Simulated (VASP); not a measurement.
# Ba3Hg (I4/mmm) in VASP: relaxation of cell and atoms with PBE

Aim: the relaxation of cell and atoms of Ba3Hg with PBE.

Program: VASP 6.6.1. These are calculated values, not measurements. Logs are shortened: lines on timing, memory, paths and dates and some standing lists are left out, and cuts for length are marked.

## (1) The cell of the first run

It takes space group I4/mmm (No. 139, tetragonal). Conventional cell: a = 4.988 Å, b = 4.988 Å, c = 11.143 Å, α = 90.00°, β = 90.00°, γ = 90.00°. Ba (site symmetry 4/mmm) has 4 Hg at 3.53 Å and 8 Ba at 3.74 Å within 4.6 Å. Ba (site symmetry -4m2) has 8 Ba at 3.53 to 3.74 Å and 4 Hg at 3.74 Å within 4.6 Å. Within 4.6 Å of Hg (site symmetry 4/mmm) lie 12 Ba at 3.53 to 3.74 Å.

## (2) Relaxation of cell and atoms, PBE

INCAR reads:

```
SYSTEM = Ba3Hg
PREC = Accurate ; ENCUT = 550
EDIFF = 1E-7 ; ISMEAR = 0
SIGMA = 0.1 ; LREAL = .False.
LASPH = .True. ; NELM = 120
ALGO = Normal ; ISIF = 3
LWAVE = .False. ; LCHARG = .False.
GGA = PE ; IBRION = 2
NSW = 90 ; EDIFFG = -0.04
GGA_COMPAT = .False. ; NELMIN = 4
```

KPOINTS reads:

```
Automatic mesh
0
Gamma
  6 6 6
  0 0 0
```

POSCAR reads:

```
Ba3Hg
1.0
   -2.4941777769      2.4941777769      5.5714100989
    2.4941777769     -2.4941777769      5.5714100989
    2.4941777769      2.4941777769     -5.5714100989
Ba Hg
3 1
Direct
    0.5000000000      0.5000000000      0.0000000000
    0.2500000000      0.7500000000      0.5000000000
    0.7500000000      0.2500000000      0.5000000000
    0.0000000000      0.0000000000      0.0000000000
```

Potentials or basis: VASP PAW PBE potentials, release 64 (Ba_sv, Hg_sv_GW).

On the command line:

```
> cat potpaw_PBE.64/Ba_sv/POTCAR potpaw_PBE.64/Hg_sv_GW/POTCAR > POTCAR
> mpirun -np 1 vasp_std > vasp.out
```

OUTCAR:

```text
SYSTEM = Ba3Hg
   PREC = Accurate
   ENCUT = 550
   EDIFF = 1E-7
   ISMEAR = 0
   LREAL = .False.
   LASPH = .True.
   NELM = 120
   ISIF = 3
   GGA = PE
   IBRION = 2
   NSW = 90
   EDIFFG = -0.04
   NELMIN = 4

 ion  position               nearest neighbor table
   1  0.500  0.500  0.000-   4 3.53   4 3.53   4 3.53   4 3.53   3 3.74   2 3.74   3 3.74   3 3.74
                             2 3.74   2 3.74   3 3.74   2 3.74
   2  0.250  0.750  0.500-   3 3.53   3 3.53   3 3.53   3 3.53   4 3.74   1 3.74   4 3.74   1 3.74
                             4 3.74   4 3.74   1 3.74   1 3.74
   3  0.750  0.250  0.500-   2 3.53   2 3.53   2 3.53   2 3.53   4 3.74   1 3.74   4 3.74   4 3.74
                             1 3.74   1 3.74   4 3.74   1 3.74
   4  0.000  0.000  0.000-   1 3.53   1 3.53   1 3.53   1 3.53   3 3.74   2 3.74   3 3.74   2 3.74
                             3 3.74   3 3.74   2 3.74   2 3.74

  LATTYP: Found a body centered tetragonal cell.
 ALAT       =     4.9883555538
 C/A-ratio  =     2.2337662337

  Lattice vectors:

 A1 = (  -2.4941777769,   2.4941777769,   5.5714100989)
 A2 = (   2.4941777769,  -2.4941777769,   5.5714100989)
 A3 = (   2.4941777769,   2.4941777769,  -5.5714100989)

Analysis of symmetry for initial positions (statically):
=====================================================================
 Subroutine PRICEL returns:
 Original cell was already a primitive cell.

 Routine SETGRP: Setting up the symmetry group for a
 body centered tetragonal supercell.

 Subroutine GETGRP returns: Found 16 space group operations
 (whereof 16 operations were pure point group operations)
 out of a pool of 16 trial point group operations.

The static configuration has the point symmetry D_4h.

Analysis of symmetry for dynamics (positions and initial velocities):
=====================================================================
 Subroutine PRICEL returns:
 Original cell was already a primitive cell.

 Routine SETGRP: Setting up the symmetry group for a
 body centered tetragonal supercell.

 Subroutine GETGRP returns: Found 16 space group operations
 (whereof 16 operations were pure point group operations)
 out of a pool of 16 trial point group operations.

The dynamic configuration has the point symmetry D_4h.

 Subroutine INISYM returns: Found 16 space group operations
 (whereof 16 operations are pure point group operations),
 and found     1 'primitive' translations

----------------------------------------------------------------------------------------

                                     Primitive cell

  volume of cell :     138.6372

  direct lattice vectors                    reciprocal lattice vectors
    -2.494177777  2.494177777  5.571410099     0.000000000  0.200466865  0.089743887
     2.494177777 -2.494177777  5.571410099     0.200466865  0.000000000  0.089743887
     2.494177777  2.494177777 -5.571410099     0.200466865  0.200466865  0.000000000

  length of vectors
     6.594122842  6.594122842  6.594122842     0.219638178  0.219638178  0.283502959

  position of ions in fractional coordinates (direct lattice)
     0.500000000  0.500000000  0.000000000
     0.250000000  0.750000000  0.500000000
     0.750000000  0.250000000  0.500000000
     0.000000000  0.000000000  0.000000000

  ion indices of the primitive-cell ions
   primitive index   ion index
                 1           1
                 2           2
                 3           3
                 4           4

----------------------------------------------------------------------------------------

 KPOINTS: Automatic mesh

Automatic generation of k-mesh.
 Grid dimensions read from file:
 generate k-points for:    6    6    6

 Generating k-lattice:

  Cartesian coordinates                     Fractional coordinates (reciprocal lattice)
     0.000000000  0.033411144  0.014957315     0.166666667  0.000000000  0.000000000
     0.033411144  0.000000000  0.014957315     0.000000000  0.166666667  0.000000000
     0.033411144  0.033411144  0.000000000     0.000000000  0.000000000  0.166666667

  Length of vectors
     0.036606363  0.036606363  0.047250493

  Shift w.r.t. Gamma in fractional coordinates (k-lattice)
     0.000000000  0.000000000  0.000000000

 Subroutine IBZKPT returns following result:
 ===========================================

 Found     30 irreducible k-points:

 Following reciprocal coordinates:
            Coordinates               Weight
  0.000000  0.000000  0.000000      1.000000
  0.166667 -0.000000  0.000000      8.000000
  0.333333 -0.000000  0.000000      8.000000
  0.500000 -0.000000  0.000000      4.000000
  0.166667  0.166667  0.000000      8.000000
  0.333333  0.166667  0.000000     16.000000
[... 16 lines left out ...]
 -0.333333 -0.333333  0.166667      8.000000
 -0.166667 -0.333333  0.166667      8.000000
 [... further k-points ...]
   k-points           NKPTS =     30   k-points in BZ     NKDIM =     30   number of bands    NBANDS=     30
   number of dos      NEDOS =    301   number of ions     NIONS =      4
   total plane-waves  NPLWV = 125000
   dimension x,y,z NGX =    50 NGY =   50 NGZ =   50
   dimension x,y,z NGXF=   100 NGYF=  100 NGZF=  100
   ions per type =               3   1
   NGX,Y,Z   is equivalent  to a cutoff of  12.61, 12.61, 12.61 a.u.
   NGXF,Y,Z  is equivalent  to a cutoff of  25.21, 25.21, 25.21 a.u.
 SYSTEM =  Ba3Hg
   PREC   = accura    normal or accurate (medium, high low for compatibility)
   ISTART =      0    job   : 0-new  1-cont  2-samecut
   ICHARG =      2    charge: 1-file 2-atom 10-const
   ISPIN  =      1    spin polarized calculation?
   LNONCOLLINEAR =      F non collinear calculations
   LSORBIT =      F    spin-orbit coupling
   LASPH  =      T    aspherical Exc in radial PAW
   ENCUT  =  550.0 eV  40.42 Ry    6.36 a.u.  12.61 12.61 12.61*2*pi/ulx,y,z
   NELM   =    120;   NELMIN=  4; NELMDL= -5     # of ELM steps
   EDIFF  = 0.1E-06   stopping-criterion for ELM
   LREAL  =      F    real-space projection
   EDIFFG = -.4E-01   stopping-criterion for IOM
   NSW    =     90    number of steps for IOM
   IBRION =      2    ionic relax: 0-MD 1-quasi-New 2-CG
   NFREE  =      1    steps in history (QN), initial steepest desc. (CG)
   ISIF   =      3    stress and relaxation
   ISYM   =      2    0-nonsym 1-usesym 2-fastsym
   POTIM  = 0.5000    time-step for ionic-motion
   TEBEG  =    0.0;   TEEND  =   0.0 temperature during run
   PSTRESS=    0.0 pullay stress
   NELECT =      50.0000    total number of electrons
   NUPDOWN=      -1.0000    fix difference up-down
   EMIN   =  10.00;   EMAX   =-10.00  energy-range for DOS
   EFERMI =   0.00;   METHOD = LEGACY
   ISMEAR =     0;   SIGMA  =   0.10  broadening in eV -4-tet -1-fermi 0-gaus
   EFERMI_NEDOS =   21; number of points for ismear=-14 and -15
   IALGO  =     38    algorithm
   IMIX   =      4    mixing-type and parameters
     AMIX     =   0.40;   BMIX     =  1.00
     AMIX_MAG =   1.60;   BMIX_MAG =  1.00
  volume/ion in A,a.u.               =      34.66       233.89
  Fermi-wavevector in a.u.,A,eV,Ry     =   1.165301  2.202100 18.475717  1.357927
  Thomas-Fermi vector in A             =   2.301829
   LORBIT       =      0    0 simple, 1 ext, 2 COOP (PROOUT), +10 PAW based schemes
   GGA     = PE    functional components
   LHFCALC =     F    Hartree Fock is set to
   AEXX    =    0.0000 exact exchange contribution
   IVDW    =     0    specifies the selected vdW correction
   LEPSILON=     F    determine dielectric tensor
   LRPA    =     F    only Hartree local field effects (RPA)
 conjugate gradient relaxation of ions
 non-spin polarized calculation
 Gauss-broadening in eV      SIGMA  =   0.10
  energy-cutoff  :      550.00
  volume of cell :      138.64
 maximum number of plane-waves:      4141
   NGX = 25   NGY = 25   NGZ = 25

--------------------------------------- Ionic step        1  -------------------------------------------

 number of electron      50.0000003 magnetization

 Free energy of the ion-electron system (eV)
  ---------------------------------------------------
  ext. energy  EPLUGINS =         0.00000000
  ---------------------------------------------------
  free energy    TOTEN  =        -5.48051304 eV

  energy without entropy =       -5.45065396  energy(sigma->0) =       -5.46558350

 E-fermi :   4.1650     XC(G=0):  -9.5401

 val. band max:        4.1539848638   @ k =  -0.1667  -0.3333   0.1667
 cond. band min:       4.1685584682   @ k =   0.5000   0.5000   0.5000
 fundamental gap:      0.0145736045
 Fermi energy:         4.1650202758

 k-point     1 :       0.0000    0.0000    0.0000
  band No.  band energies     occupation
      1    -111.0655      2.00000
      2     -59.3884      2.00000
      3     -59.3884      2.00000
      4     -59.3339      2.00000
      5     -24.4527      2.00000
      6     -24.0043      2.00000
[... 781 lines left out ...]
     29       5.5741      0.00000
     30       6.3479      0.00000

 [... further k-points ...]
[... 5 lines left out ...]
  --------------------------------------------------------------------------------------
  -------------------------------------------------------------------------------------
  Total        5.3922063      5.3922063      4.3842865      0.0000000      0.0000000      0.0000000
  in kB       62.3156539     62.3156539     50.6675116      0.0000000      0.0000000      0.0000000
  external PRESSURE =      58.4329398 kB  Pullay stress =       0.0000000 kB
[... 213 lines left out ...]
  energy  without entropy=       -6.0721798816  energy(sigma->0) =       -6.09227195

--------------------------------------- Ionic step        7  -------------------------------------------

 number of electron      50.0000003 magnetization

 Free energy of the ion-electron system (eV)
  ---------------------------------------------------
  ext. energy  EPLUGINS =         0.00000000
  ---------------------------------------------------
  free energy    TOTEN  =        -6.11522695 eV

  energy without entropy =       -6.07747461  energy(sigma->0) =       -6.09635078

 E-fermi :   2.7501     XC(G=0):  -8.3834

 val. band max:        2.7484224352   @ k =  -0.3333   0.3333   0.0000
 cond. band min:       2.7560873270   @ k =   0.3333   0.1667   0.0000
 fundamental gap:      0.0076648918
 Fermi energy:         2.7500684234

 k-point     1 :       0.0000    0.0000    0.0000
  band No.  band energies     occupation
      1    -112.2622      2.00000
      2     -60.6019      2.00000
      3     -60.6019      2.00000
      4     -60.5604      2.00000
      5     -26.0844      2.00000
      6     -25.9164      2.00000
[... 781 lines left out ...]
     29       3.7857      0.00000
     30       4.4509      0.00000

 [... further k-points ...]
[... 5 lines left out ...]
  --------------------------------------------------------------------------------------
  -------------------------------------------------------------------------------------
  Total       -0.0994720     -0.0994720      0.0683163      0.0000000      0.0000000      0.0000000
  in kB       -0.8669096     -0.8669096      0.5953838      0.0000000      0.0000000      0.0000000
  external PRESSURE =      -0.3794785 kB  Pullay stress =       0.0000000 kB
[... 19 lines left out ...]
  FREE ENERGIE OF THE ION-ELECTRON SYSTEM (eV)
  ---------------------------------------------------
  free  energy   TOTEN  =        -6.1152269545 eV

  energy  without entropy=       -6.0774746093  energy(sigma->0) =       -6.09635078

 reached required accuracy - stopping structural energy minimisation
```

Run time: 20 min. Hardware: 1 thread of Intel Xeon Platinum 8375C at 2.90GHz (Ice Lake), shared host; peak memory 0.48 GiB.

Results:

```
Free energy                           : -6.1152 eV
Relaxed volume                        : 45.96 Å³/atom
Relaxed cell                          : a = 7.255 Å, b = 7.255 Å, c = 7.255 Å, α = 135.68°, β = 135.68°, γ = 64.47°
Space group after relaxing (to 0.1 Å) : I4/mmm (No. 139)
Energy gained by relaxing             : 158.7 meV/atom
Ionic steps                           : 7
Pressure after relaxing               : 0.0 GPa
Band gap on the k mesh                : zero (bands 25 and 26 overlap by 0.36 eV)
```

The path:
| step | energy change (eV) | largest force (eV/Å) | pressure (GPa) | volume (Å³) |
| --- | --- | --- | --- | --- |
| 1 | 0.0000 | 0.0000 | 5.84 | 138.64 |
| 2 | -0.5604 | 0.0000 | 1.42 | 165.57 |
| 3 | -0.6243 | 0.0000 | 0.39 | 177.31 |
| 4 | -0.6304 | 0.0000 | 0.05 | 182.16 |
| 5 | -0.6305 | 0.0000 | -0.01 | 183.11 |
| 6 | -0.6319 | 0.0000 | -0.02 | 183.30 |
| 7 | -0.6347 | 0.0000 | -0.04 | 183.84 |

Final structure:
```
Ba Hg
1.0
    -2.73658    2.73658    6.13708
     2.73658   -2.73658    6.13708
     2.73658    2.73658   -6.13708
Ba Hg
3 1
Direct
  0.50000 0.50000 0.00000
  0.25000 0.75000 0.50000
  0.75000 0.25000 0.50000
  0.00000 0.00000 0.00000
```

Levels at points of the mesh, in eV from the Fermi level:
```tsv
k point	band 23	band 24	band 25	band 26	band 27	band 28
(0.00, 0.00, 0.00)	-1.34	-0.93	0.15	0.30	0.30	1.16
(0.50, 0.00, 0.00)	-1.48	-0.49	-0.07	0.05	0.56	0.92
(0.50, 0.50, 0.00)	-0.69	-0.36	-0.22	-0.17	0.64	0.75
(0.50, 0.50, 0.50)	-1.83	-1.11	0.18	0.18	0.19	0.27
```

Caveat: the volume moved by over 15 % at a fixed basis, so the end points are rough; spin-orbit coupling is left out, which moves the levels of the heavy elements.
